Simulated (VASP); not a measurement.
# Si11N16 (a cell with a defect) in VASP: notebook

Runs on Si11N16 (a cell with a defect). Level: PBE. Tasks: single point.

Program: VASP 6.6.1. These are calculated values, not measurements. Logs are shortened: lines on timing, memory, paths and dates and some standing lists are left out, and cuts for length are marked.

### Step 1. The cell of the first run

The cell holds a defect, 27 atoms: a = 7.663 Å, b = 7.663 Å, c = 5.852 Å, α = 90.00°, β = 90.00°, γ = 120.00°.

### Step 2. Single point, PBE

Input file INCAR:

```
SYSTEM = Si11N16
PREC = Accurate
ENCUT = 520
EDIFF = 1E-6
ISMEAR = -1
SIGMA = 0.01
LREAL = .False.
LASPH = .True.
NELM = 120
ALGO = Normal
ISIF = 2
LWAVE = .False.
LCHARG = .False.
GGA = PE
NBANDS = 81
NELECT = 128.0
GGA_COMPAT = .False.
```

Input file KPOINTS:

```
regular mesh
0
Gamma
  1 1 1
  0 0 0
```

Input file POSCAR:

```
Si11N16
1.0
    7.6633883300      0.0000000000      0.0000000000
   -3.8316941700      6.6366889800      0.0000000000
    0.0000000000      0.0000000000      5.8522780000
Si N
11 16
Direct
    0.2404363054      0.8504822234      0.3762671561
    0.4781396034      0.2220736883     -0.1249781709
    0.8170905150      0.5889112797      0.1226850467
    0.1765141594      0.4127898728      0.3760320340
    0.5240806799      0.6432034126      0.3764520414
    0.7722416949      0.1799504246      0.1321806654
    0.2231040296      0.8169067462      0.8762635678
    0.8173550608      0.5892537697      0.6293503145
    0.1814785120      0.3993161361      0.8758485157
    0.5923368917      0.7715552161      0.8761648028
    0.7723106245      0.1797346544      0.6196168398
    0.3187658008      0.6783955092      0.3760634748
    0.6678444890      0.3312306794      0.0949182523
    0.9549797978      0.6633227824      0.3760699680
    0.2923897070      0.9564920127      0.1138553227
    0.6757824836      0.7101740061      0.1232709724
    0.3811416207      0.3918191749      0.3775341841
    0.0323422242      0.3329991818      0.1248756467
    0.7105873594      0.0592400821      0.3758382633
    0.3334671041      0.6629670327      0.8755790480
    0.6683129021      0.3315484584      0.6563392922
    0.9611636988      0.6716049243      0.8760766320
    0.2928163380      0.9574337473      0.6388081701
    0.6763271707      0.7107012268      0.6290869983
    0.3189018048      0.2967779575      0.8782313485
    0.0323674389      0.3323071198      0.6271005923
    0.6965940608      0.0346436304      0.8759662477
```

Potentials or basis: VASP PAW PBE potentials, release 64 (Si, N).

Started as:

```
> cat potpaw_PBE.64/Si/POTCAR potpaw_PBE.64/N/POTCAR > POTCAR
> mpirun -np 1 vasp_gam > vasp.out
```

OUTCAR:

```text
SYSTEM = Si11N16
   PREC = Accurate
   ENCUT = 520
   EDIFF = 1E-6
   ISMEAR = -1
   LREAL = .False.
   LASPH = .True.
   NELM = 120
   ISIF = 2
   GGA = PE
   NELECT = 128.0

 ion  position               nearest neighbor table
   1  0.240  0.850  0.376-  15 1.69  23 1.69  12 1.70  14 1.92   7 2.93   7 2.93   4 3.14
   2  0.478  0.222  0.875-  25 1.59  21 1.80  13 1.80  23 2.27  15 2.29   7 2.72  11 2.86   6 2.86
                             8 3.07   3 3.07
   3  0.817  0.589  0.123-  13 1.72  22 1.73  14 1.74  16 1.74   8 2.89   5 2.89   8 2.97   6 2.98
                             7 3.06  10 3.07   2 3.07
   4  0.177  0.413  0.376-  17 1.65  26 1.75  18 1.75  12 1.76   5 2.35   9 2.93   9 2.93  11 3.05
                             6 3.05   1 3.14
   5  0.524  0.643  0.376-  17 1.67  12 1.72  24 1.79  16 1.79   4 2.35   8 2.89   3 2.89  10 3.05
                            10 3.05
   6  0.772  0.180  0.132-  19 1.64  13 1.72  18 1.74  27 1.78  11 2.85   2 2.86   3 2.98  11 3.00
                             4 3.05  10 3.10   9 3.10
   7  0.223  0.817  0.876-  15 1.67  23 1.67  22 1.74  20 1.76   2 2.72   1 2.93   1 2.93  10 3.02
                             9 3.05   8 3.06   3 3.06
   8  0.817  0.589  0.629-  21 1.72  22 1.73  14 1.74  24 1.74   3 2.89   5 2.89   3 2.97  11 2.98
                             7 3.06  10 3.07   2 3.07
   9  0.181  0.399  0.876-  25 1.60  20 1.76  26 1.76  18 1.76   4 2.93   4 2.93  10 3.01   7 3.05
                            11 3.10   6 3.10
  10  0.592  0.772  0.876-  20 1.73  16 1.74  24 1.74  27 1.76   9 3.01   7 3.02   5 3.05   5 3.05
                             3 3.07   8 3.07   6 3.10  11 3.10
  11  0.772  0.180  0.620-  19 1.64  21 1.72  26 1.74  27 1.78   6 2.85   2 2.86   8 2.98   6 3.00
                             4 3.05  10 3.10   9 3.10
  12  0.319  0.678  0.376-   1 1.70   5 1.72   4 1.76
  13  0.668  0.331  0.095-   6 1.72   3 1.72   2 1.80
  14  0.955  0.663  0.376-   8 1.74   3 1.74   1 1.92
  15  0.292  0.956  0.114-   7 1.67   1 1.69   2 2.29
  16  0.676  0.710  0.123-  10 1.74   3 1.74   5 1.79
  17  0.381  0.392  0.378-   4 1.65   5 1.67
  18  0.032  0.333  0.125-   6 1.74   4 1.75   9 1.76
  19  0.711  0.059  0.376-  11 1.64   6 1.64
  20  0.333  0.663  0.876-  10 1.73   9 1.76   7 1.76
  21  0.668  0.332  0.656-  11 1.72   8 1.72   2 1.80
  22  0.961  0.672  0.876-   8 1.73   3 1.73   7 1.74
  23  0.293  0.957  0.639-   7 1.67   1 1.69   2 2.27
  24  0.676  0.711  0.629-  10 1.74   8 1.74   5 1.79
  25  0.319  0.297  0.878-   2 1.59   9 1.60
  26  0.032  0.332  0.627-  11 1.74   4 1.75   9 1.76
  27  0.697  0.035  0.876-  10 1.76  11 1.78   6 1.78

  LATTYP: Found a hexagonal cell.
 ALAT       =     7.6633883300
 C/A-ratio  =     0.7636671597

  Lattice vectors:

 A1 = (   7.6633883300,   0.0000000000,   0.0000000000)
 A2 = (  -3.8316941700,   6.6366889800,   0.0000000000)
 A3 = (   0.0000000000,   0.0000000000,   5.8522780000)

Analysis of symmetry for initial positions (statically):
=====================================================================
 Subroutine PRICEL returns:
 Original cell was already a primitive cell.

 Routine SETGRP: Setting up the symmetry group for a
 hexagonal supercell.

 Subroutine GETGRP returns: Found  1 space group operations
 (whereof  1 operations were pure point group operations)
 out of a pool of 24 trial point group operations.

The static configuration has the point symmetry C_1 .

Analysis of symmetry for dynamics (positions and initial velocities):
=====================================================================
 Subroutine PRICEL returns:
 Original cell was already a primitive cell.

 Routine SETGRP: Setting up the symmetry group for a
 hexagonal supercell.

 Subroutine GETGRP returns: Found  1 space group operations
 (whereof  1 operations were pure point group operations)
 out of a pool of 24 trial point group operations.

The dynamic configuration has the point symmetry C_1 .

 Subroutine INISYM returns: Found  1 space group operations
 (whereof  1 operations are pure point group operations),
 and found     1 'primitive' translations

----------------------------------------------------------------------------------------

                                     Primitive cell

  volume of cell :     297.6441

  direct lattice vectors                    reciprocal lattice vectors
     7.663388330  0.000000000  0.000000000     0.130490582  0.075338772  0.000000000
    -3.831694170  6.636688980  0.000000000     0.000000000  0.150677545  0.000000000
     0.000000000  0.000000000  5.852278000     0.000000000  0.000000000  0.170873632

  length of vectors
     7.663388330  7.663388339  5.852278000     0.150677545  0.150677545  0.170873632

  position of ions in fractional coordinates (direct lattice)
     0.240436305  0.850482223  0.376267156
     0.478139603  0.222073688  0.875021829
     0.817090515  0.588911280  0.122685047
     0.176514159  0.412789873  0.376032034
     0.524080680  0.643203413  0.376452041
     0.772241695  0.179950425  0.132180665
[... 19 lines left out ...]
     0.032367439  0.332307120  0.627100592
     0.696594061  0.034643630  0.875966248

  ion indices of the primitive-cell ions
   primitive index   ion index
                 1           1
                 2           2
                 3           3
                 4           4
                 5           5
                 6           6
[... 19 lines left out ...]
                26          26
                27          27

----------------------------------------------------------------------------------------

 KPOINTS: regular mesh

Automatic generation of k-mesh.
 Grid dimensions read from file:
 generate k-points for:    1    1    1

 Generating k-lattice:

  Cartesian coordinates                     Fractional coordinates (reciprocal lattice)
     0.130490582  0.075338772  0.000000000     1.000000000  0.000000000  0.000000000
     0.000000000  0.150677545  0.000000000     0.000000000  1.000000000  0.000000000
     0.000000000  0.000000000  0.170873632     0.000000000  0.000000000  1.000000000

  Length of vectors
     0.150677545  0.150677545  0.170873632

  Shift w.r.t. Gamma in fractional coordinates (k-lattice)
     0.000000000  0.000000000  0.000000000

 Subroutine IBZKPT returns following result:
 ===========================================

 Found      1 irreducible k-points:

 Following reciprocal coordinates:
            Coordinates               Weight
  0.000000  0.000000  0.000000      1.000000
   k-points           NKPTS =      1   k-points in BZ     NKDIM =      1   number of bands    NBANDS=     81
   number of dos      NEDOS =    301   number of ions     NIONS =     27
   total plane-waves  NPLWV = 172800
   dimension x,y,z NGX =    60 NGY =   60 NGZ =   48
   dimension x,y,z NGXF=   120 NGYF=  120 NGZF=   96
   ions per type =              11  16
   NGX,Y,Z   is equivalent  to a cutoff of  13.02, 13.02, 13.64 a.u.
   NGXF,Y,Z  is equivalent  to a cutoff of  26.03, 26.03, 27.27 a.u.
 SYSTEM =  Si11N16
   PREC   = accura    normal or accurate (medium, high low for compatibility)
   ISTART =      0    job   : 0-new  1-cont  2-samecut
   ICHARG =      2    charge: 1-file 2-atom 10-const
   ISPIN  =      1    spin polarized calculation?
   LNONCOLLINEAR =      F non collinear calculations
   LSORBIT =      F    spin-orbit coupling
   LASPH  =      T    aspherical Exc in radial PAW
   ENCUT  =  520.0 eV  38.22 Ry    6.18 a.u.  14.25 14.25 10.88*2*pi/ulx,y,z
   NELM   =    120;   NELMIN=  2; NELMDL= -5     # of ELM steps
   EDIFF  = 0.1E-05   stopping-criterion for ELM
   LREAL  =      F    real-space projection
   EDIFFG = 0.1E-04   stopping-criterion for IOM
   NSW    =      0    number of steps for IOM
   IBRION =     -1    ionic relax: 0-MD 1-quasi-New 2-CG
   NFREE  =      0    steps in history (QN), initial steepest desc. (CG)
   ISIF   =      2    stress and relaxation
   ISYM   =      2    0-nonsym 1-usesym 2-fastsym
   POTIM  = 0.5000    time-step for ionic-motion
   TEBEG  =    0.0;   TEEND  =   0.0 temperature during run
   PSTRESS=    0.0 pullay stress
   NELECT =     128.0000    total number of electrons
   NUPDOWN=      -1.0000    fix difference up-down
   EMIN   =  10.00;   EMAX   =-10.00  energy-range for DOS
   EFERMI =   0.00;   METHOD = LEGACY
   ISMEAR =    -1;   SIGMA  =   0.01  broadening in eV -4-tet -1-fermi 0-gaus
   EFERMI_NEDOS =   21; number of points for ismear=-14 and -15
   IALGO  =     38    algorithm
   IMIX   =      4    mixing-type and parameters
     AMIX     =   0.40;   BMIX     =  1.00
     AMIX_MAG =   1.60;   BMIX_MAG =  1.00
  volume/ion in A,a.u.               =      11.02        74.39
  Fermi-wavevector in a.u.,A,eV,Ry     =   1.235698  2.335131 20.775416  1.526950
  Thomas-Fermi vector in A             =   2.370337
   LORBIT       =      0    0 simple, 1 ext, 2 COOP (PROOUT), +10 PAW based schemes
   GGA     = PE    functional components
   LHFCALC =     F    Hartree Fock is set to
   AEXX    =    0.0000 exact exchange contribution
   IVDW    =     0    specifies the selected vdW correction
   LEPSILON=     F    determine dielectric tensor
   LRPA    =     F    only Hartree local field effects (RPA)
 non-spin polarized calculation
  energy-cutoff  :      520.00
  volume of cell :      297.64
 maximum number of plane-waves:      3980
 NGX is ok and might be reduce to    60
   NGX = 29   NGY = 29   NGZ = 21

 number of electron     127.9999991 magnetization

 Free energy of the ion-electron system (eV)
  ---------------------------------------------------
  ext. energy  EPLUGINS =         0.00000000
  ---------------------------------------------------
  free energy    TOTEN  =      -181.80572311 eV

  energy without entropy =     -181.80572311  energy(sigma->0) =     -181.80572311

 E-fermi :   7.1536     XC(G=0): -10.6160

 val. band max:        6.9059002100   @ k =   0.0000   0.0000   0.0000
 cond. band min:       8.6332786313   @ k =   0.0000   0.0000   0.0000
 fundamental gap:      1.7273784213
 Fermi energy:         7.1536421372

 k-point     1 :       0.0000    0.0000    0.0000
  band No.  band energies     occupation
      1     -12.4103      2.00000
      2     -11.1055      2.00000
      3     -10.7533      2.00000
      4     -10.5582      2.00000
      5     -10.1966      2.00000
      6      -9.8521      2.00000
[... 68 lines left out ...]
     75      12.3271      0.00000
     76      12.4305      0.00000
 [bands above 76 left out]

------------------------ aborting loop because EDIFF is reached ----------------------------------------

  FORCE on cell =-STRESS in cart. coord.  units (eV):
  Direction    XX          YY          ZZ          XY          YZ          ZX
  --------------------------------------------------------------------------------------
  -------------------------------------------------------------------------------------
  Total       48.8223431     45.5126633     56.3777243     -8.2200667     -0.1735588     -0.0111099
  in kB      262.8039894    244.9884362    303.4735721    -44.2474935     -0.9342431     -0.0598032
  external PRESSURE =     270.4219992 kB  Pullay stress =       0.0000000 kB

 VOLUME and BASIS-vectors are now :
 -----------------------------------------------------------------------------
  energy-cutoff  :      520.00
  volume of cell :      297.64
      direct lattice vectors                 reciprocal lattice vectors
     7.663388330  0.000000000  0.000000000     0.130490582  0.075338772  0.000000000
    -3.831694170  6.636688980  0.000000000     0.000000000  0.150677545  0.000000000
     0.000000000  0.000000000  5.852278000     0.000000000  0.000000000  0.170873632

 POSITION                                       TOTAL-FORCE (eV/Angst)
 -----------------------------------------------------------------------------------
     -1.41623      5.64439      2.20202         0.003685     -0.001573     -0.009123
      2.81325      1.47383      5.12087        -0.016424      0.003515      0.010731
      4.00515      3.90842      0.71799         0.001319      0.008153      0.005355
     -0.22899      2.73956      2.20064        -0.035121     -0.005246      0.003276
      1.55168      4.26874      2.20310         0.016804      0.032116     -0.005806
      5.22847      1.19427      0.77356        -0.000872     -0.005223     -0.015852
[... 19 lines left out ...]
     -1.02526      2.20542      3.66997        -0.008305      0.007201     -0.005299
      5.20553      0.22992      5.12640         0.010103      0.018496      0.000008
 -----------------------------------------------------------------------------------
    total drift:                                0.000552      0.000320      0.000636

  FREE ENERGIE OF THE ION-ELECTRON SYSTEM (eV)
  ---------------------------------------------------
  free  energy   TOTEN  =      -181.8057231061 eV

  energy  without entropy=     -181.8057231061  energy(sigma->0) =     -181.80572311
```

Run time: 76 s. Hardware: 1 thread of AMD EPYC 7R13, shared host; peak memory 0.35 GiB.

What came out:

```yaml
Free_energy: -181.8057 eV
Largest_force: 0.055 eV/Å
```

Forces on the atoms (eV/Å):
```
Si   0.004 -0.002 -0.009
Si  -0.016  0.004  0.011
Si   0.001  0.008  0.005
Si  -0.035 -0.005  0.003
Si   0.017  0.032 -0.006
Si  -0.001 -0.005 -0.016
Si  -0.009 -0.002  0.000
Si   0.004  0.006 -0.002
Si   0.005 -0.002  0.030
Si   0.010  0.004  0.000
Si   0.000 -0.006  0.011
N   -0.012  0.013  0.011
N    0.028 -0.003 -0.007
N   -0.004  0.001  0.002
N   -0.001 -0.007 -0.002
N   -0.009 -0.006  0.003
N    0.034 -0.042 -0.009
N   -0.001  0.008  0.001
N    0.001  0.003  0.007
N   -0.022  0.002  0.004
N    0.011 -0.008  0.013
N    0.015  0.004 -0.005
N    0.008 -0.010  0.008
N   -0.012 -0.009 -0.003
N   -0.015 -0.004 -0.047
N   -0.008  0.007 -0.005
N    0.010  0.018  0.000
```

Levels at points of the mesh, in eV from the Fermi level:
```csv
k point,band 61,band 62,band 63,band 64,band 65,band 66,band 67,band 68
"(0.00, 0.00, 0.00)",-1.42,-1.32,-1.05,-0.25,1.48,2.57,2.90,3.24
```

Caveat: the k points lie up to 1.07 Å⁻¹ apart, too coarse for converged energies, forces and pressures; the cell carries a net charge on a neutralising background, which shifts energy and pressure; the cell is charged against a uniform background, so pressure and absolute levels hang on convention.

### Step 3. Single point, PBE, collinear spin

Input file INCAR:

```
ALGO = Normal
EDIFF = 1E-6
ENCUT = 520
GGA = PE
GGA_COMPAT = F
ISIF = 2
ISMEAR = -1
ISPIN = 2
LASPH = T
LCHARG = F
LORBIT = 11
LREAL = F
LWAVE = F
MAGMOM = 0 0 0 0 0 0 0 0 0 0 0 0.01 0 0 0 0 0.35 0.01 0 0.01 0.01 0 0 0 0.35 0 0
NBANDS = 85
NELECT = 127.0
NELM = 200
NUPDOWN = 1.0
PREC = Accurate
SIGMA = 0.01
```

Input file KPOINTS:

```
k-points
0
Gamma
  1 1 1
```

Input file POSCAR:

```
Si11N16
1.0
    7.6633883300      0.0000000000      0.0000000000
   -3.8316941700      6.6366889800      0.0000000000
    0.0000000000      0.0000000000      5.8522780000
Si N
11 16
Direct
    0.2257860164      0.8231139503      0.3824559891
    0.4023894199      0.2179832405      0.1256255245
    0.8171389807      0.5902363659      0.1255870310
    0.1775358185      0.4018056865      0.3717103090
    0.5901361681      0.7680043050      0.3760695714
    0.7671615669      0.1763589118      0.1255890751
    0.2257858917      0.8231047074      0.8687352285
    0.8228136643      0.5903666120      0.6255807704
    0.1775342413      0.4017791256      0.8794927492
    0.5901444293      0.7680149174      0.8751069817
    0.7765370737      0.1826680500      0.6255807613
    0.3307206400      0.6633864588      0.3734623819
    0.6609568952      0.3286036838      0.1255757838
    0.9605148978      0.6757676195      0.3694569767
    0.3040173173      0.9574946760      0.1256019876
    0.6680793754      0.7056454015      0.1255821002
    0.3251997334      0.3014890522      0.3453696288
    0.0238415756      0.3440307188      0.1256083492
    0.7083572676      0.0323278160      0.3743815596
    0.3307221488      0.6633739880      0.8777456083
    0.6987174952      0.3445629227      0.6255554201
    0.9605121151      0.6757538120      0.8817119744
    0.2786406346      0.9388609278      0.6255974466
    0.6712011541      0.7079771982      0.6255911725
    0.3251076229      0.3013703852      0.9058512823
    0.0447309375      0.3164083715      0.6256014749
    0.7083479601      0.0323293518      0.8767955525
```

Potentials or basis: VASP PAW PBE potentials, release 64 (Si, N).

Started as:

```
> cat potpaw_PBE.64/Si/POTCAR potpaw_PBE.64/N/POTCAR > POTCAR
> mpirun -np 1 vasp_gam > vasp.out
```

Run time: 2.3 min. Hardware: 1 thread of AMD EPYC 7R13, shared host; peak memory 0.48 GiB.

It converged, with:

```yaml
Free_energy: -191.0879 eV
Largest_force: 0.030 eV/Å
Net_moment: 1.00 μB per cell
Site_moments: Si +0.00, -0.01, -0.00 (each value once); N +0.01, -0.00, +0.00, +0.35 (each value once) μB
Valence_electrons_inside_the_program's_atomic_spheres: Si 1.71, 1.74, 1.68, 1.69, 1.66, 1.67 (each value once); N 3.98, 4.00, 3.97, 3.87, 3.96 (each value once)
```

Forces on the atoms (eV/Å):
```
Si  -0.008 -0.003 -0.009
Si   0.008  0.010 -0.002
Si  -0.011  0.008  0.000
Si  -0.007  0.002  0.004
Si   0.013  0.006  0.000
Si   0.001 -0.005  0.000
Si  -0.008 -0.002  0.010
Si  -0.007  0.028  0.000
Si  -0.008  0.003 -0.003
Si   0.013  0.006  0.000
Si   0.016 -0.026  0.001
N   -0.013 -0.002 -0.005
N   -0.010 -0.008  0.000
N    0.008  0.006 -0.003
N   -0.001 -0.007  0.000
N    0.002 -0.003  0.001
N    0.002 -0.010 -0.014
N    0.013 -0.001 -0.001
N    0.002  0.000 -0.001
N   -0.013 -0.003  0.005
N   -0.001 -0.001  0.001
N    0.009  0.006  0.004
N    0.002 -0.003  0.000
N    0.004 -0.002  0.000
N    0.002 -0.008  0.013
N   -0.010  0.005  0.000
N    0.002  0.001  0.000
```

Caveat: the k points lie up to 1.07 Å⁻¹ apart, too coarse for converged energies, forces and pressures; the cell carries a net charge on a neutralising background, which shifts energy and pressure; the cell is charged against a uniform background, so pressure and absolute levels hang on convention; the total moment is fixed, so each spin has its own Fermi level and the state may be an excited one.

(Continued in part 2 of 2.)
